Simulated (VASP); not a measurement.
Crystal: NbC (Niobocarbide).

```xyz
2
Lattice="0.0000 2.2640 2.2640 2.2640 0.0000 2.2640 2.2640 2.2640 0.0000" Properties=species:S:1:pos:R:3 pbc="T T T"
Nb    0.0000    0.0000    0.0000
C     2.2640    2.2640    2.2640
```

This cell differs from its parent crystal: volume scaled by 1.04.

Base run:

* Program: VASP 6.6.1
* Functional: PBEsol
* Potentials or basis: VASP PAW PBE potentials, release 64 (Nb_sv, C)
* Cutoff: 600 eV
* k mesh: 10 × 10 × 10
* Occupations: fermi-dirac, width 0.05 eV
* Spin: no spin polarisation

Its results: pressure -15.6 GPa.

Question: The run is repeated on the same cell with these changes: functional from PBEsol to LDA; potentials or basis from VASP PAW PBE potentials, release 64 (Nb_sv, C) to VASP PAW LDA potentials, release 64 (Nb_sv, C). What comes out?

Answer: Pressure -19.7 GPa.

Caveats: the PAW data sets were made with another functional, which shifts forces and pressure a little (some runs).

Wall-clock times with 2 atoms in the input: LDA single point, 23 s on one MPI rank of Intel Xeon 6975P-C; PBEsol single point, 40 s on one MPI rank of Intel Xeon 8259CL. The times give a sense of scale, and aren't a controlled comparison. The hosts were shared with other jobs, which can slow a run.
